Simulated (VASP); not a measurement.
# Tm3BF: single point with PBE

The system is Tm3BF.

```xyz
5
Lattice="4.5408 0.0000 0.0000 0.0000 4.5408 0.0000 0.0000 0.0000 4.5408" Properties=species:S:1:pos:R:3 pbc="T T T"
Tm    2.2704    0.0000    0.0000
Tm    0.0000    2.2704    0.0000
Tm    0.0000    0.0000    2.2704
B     2.2704    2.2704    2.2704
F     0.0000    0.0000    0.0000
```

The cell was built from a structure type or drawn by symmetry, and may not be a known phase.

* Program: VASP 6.6.1
* Task: single point
* Functional: PBE
* Potentials or basis: VASP PAW PBE potentials, release 64 (Tm, B, F)
* Cutoff: 600 eV
* k mesh: 4 × 4 × 4
* Occupations: gaussian, width 0.1 eV
* Spin: no spin polarisation

- Pressure: -3.9 GPa
- Band gap on the k mesh: zero (an odd number of electrons rules out a gap without spin polarisation)

Levels at points of the mesh, in eV from the Fermi level:
```tsv
k point	band 38	band 39	band 40	band 41	band 42	band 43
(0.00, 0.00, 0.00)	-0.08	-0.08	-0.08	-0.06	-0.06	-0.06
(0.50, 0.00, 0.00)	-0.07	-0.07	0.04	0.04	0.49	1.67
(0.50, 0.50, 0.00)	-0.10	-0.08	-0.06	0.00	2.05	2.13
(0.50, 0.50, 0.50)	-0.03	0.09	0.09	0.09	0.13	0.13
```

Wall time 91 s on 1 thread of Intel(R) Xeon(R) 6975P-C (Granite Rapids) (shared host), peak memory 0.24 GiB.

Caveat: the cell stands under tension; spin-orbit coupling is left out, which moves the levels of the heavy elements; an odd number of electrons without spin polarisation forces a metal; a magnetic or distorted state may lie lower; the run has no spin polarisation; semilocal functionals describe open f shells poorly, which spoils levels, moments and volumes. With open d or f shells a metallic result of PBE can be an artefact of self-interaction; +U or a hybrid may open a gap.
